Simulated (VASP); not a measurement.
The system is MgCdO.

```
Mg Cd O
1.0
     3.77915    0.00000    0.00000
    -1.88957    3.27284    0.00000
     0.00000    0.00000    3.70049
Mg Cd O
1 1 1
Direct
  0.00000 0.00000 0.50000
  0.33333 0.66667 0.00000
  0.66667 0.33333 0.00000
```

The cell was generated, and may not be a known phase.

| Quantity | Value |
| --- | --- |
| Program | VASP 6.6.1 |
| Task | relaxation of cell and atoms |
| Functional | PBE |
| Potentials or basis | VASP PAW PBE potentials, release 64 (Mg_sv, Cd_sv_GW, O_h) |
| Cutoff | 1340 eV |
| k mesh | 6 × 6 × 6 |
| Occupations | gaussian, width 0.1 eV |
| Spin | no spin polarisation |

At the start: pressure 10.7 GPa; volume 15.26 Å³/atom.

Q: Where does the relaxation end?

A: Over 6 steps the energy falls by 55.2 meV/atom and the volume is 17.08 Å³/atom (+11.9 %); space group P-6m2 (No. 187, to 0.1 Å) before and after.

The path:
```tsv
step	energy change (eV)	largest force (eV/Å)	pressure (GPa)	volume (Å³)
1	0.0000	0.0000	10.66	45.77
2	-0.1460	0.0000	-2.57	52.82
3	-0.1640	0.0000	0.12	50.84
4	-0.1640	0.0000	-0.04	50.94
5	-0.1645	0.0000	-0.04	51.02
6	-0.1657	0.0000	-0.06	51.23
```

Final structure:
```xyz
3
Lattice="3.9333 0.0000 0.0000 -1.9667 3.4064 0.0000 0.0000 0.0000 3.8239" Properties=species:S:1:pos:R:3 pbc="T T T"
Mg    0.0000    0.0000    1.9119
Cd    0.0000    2.2709    0.0000
O     1.9667    1.1355    0.0000
```

The PBE cell relaxation behind this (3 atoms in its input) took 8.7 min of wall time on one MPI rank of Intel Xeon Platinum 8488C (Sapphire Rapids). The command was `mpirun -np 1 vasp_std > vasp.out`. The host was shared with other jobs.
